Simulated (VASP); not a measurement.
Write the native input for VASP 6.6.1 that does the following.

| Quantity | Value |
| --- | --- |
| Task | single point |
| Functional | r2SCAN |
| Potentials or basis | VASP PAW PBE potentials, release 64 (Mg) |
| Cutoff | 660 eV |
| k mesh | 16 × 16 × 16 |
| Occupations | gaussian, width 0.05 eV |
| Spin | no spin polarisation |
| Dipole correction | no |
| Further INCAR settings | ALGO = Normal; EDIFF = 1e-06; NBANDS = 7 |

Crystal: Mg.

```
CELL_PARAMETERS angstrom
-1.77883 1.77883 1.77883
1.77883 -1.77883 1.77883
1.77883 1.77883 -1.77883
ATOMIC_POSITIONS crystal
Mg 0.00000 0.00000 0.00000
```

This isn't the form of Mg at room conditions, which is hcp.

One way to write it, as run:

POSCAR

```
Mg
1.0
   -1.7788339266      1.7788339266      1.7788339266
    1.7788339266     -1.7788339266      1.7788339266
    1.7788339266      1.7788339266     -1.7788339266
Mg
1
Direct
    0.0000000000      0.0000000000      0.0000000000
```

INCAR.step1

```
SYSTEM = Mg
  ALGO = Normal
  EDIFF = 1E-5
  ENCUT = 660
  GGA = PE
  GGA_COMPAT = .False.
  ISMEAR = 0
  LASPH = .True.
  LCHARG = .False.
  LREAL = .False.
  LWAVE = .True.
  NBANDS = 7
  NELM = 120
  PREC = Accurate
  SIGMA = 0.05
```

INCAR.step2

```
SYSTEM = Mg
  ALGO = Normal
  EDIFF = 1E-6
  ENCUT = 660
  GGA_COMPAT = .False.
  ISIF = 2
  ISMEAR = 0
  ISTART = 1
  LASPH = .True.
  LCHARG = .False.
  LMIXTAU = .True.
  LREAL = .False.
  LWAVE = .False.
  METAGGA = R2SCAN
  NBANDS = 7
  NELM = 120
  PREC = Accurate
  SIGMA = 0.05
```

KPOINTS

```
k-points
0
Gamma
  16 16 16
  0 0 0
```

Potentials or basis: VASP PAW PBE potentials, release 64 (Mg).

The run is started by

```bash
$ cat potpaw_PBE.64/Mg/POTCAR > POTCAR
$ cp INCAR.step1 INCAR
$ mpirun -np 1 vasp_std > vasp.out
$ cp INCAR.step2 INCAR
$ mpirun -np 1 vasp_std > vasp.out
```

Results of the run:

The pressure is -0.3 GPa and the band gap on the k mesh is zero (bands 1 and 2 overlap by 5.02 eV).

Caveat: the PAW data sets were made with another functional, which shifts forces and pressure a little.

Wall time 76 s on 1 thread of Intel(R) Xeon(R) Platinum 8375C CPU @ 2.90GHz (Ice Lake), with other jobs on the host, peak memory 0.18 GiB.
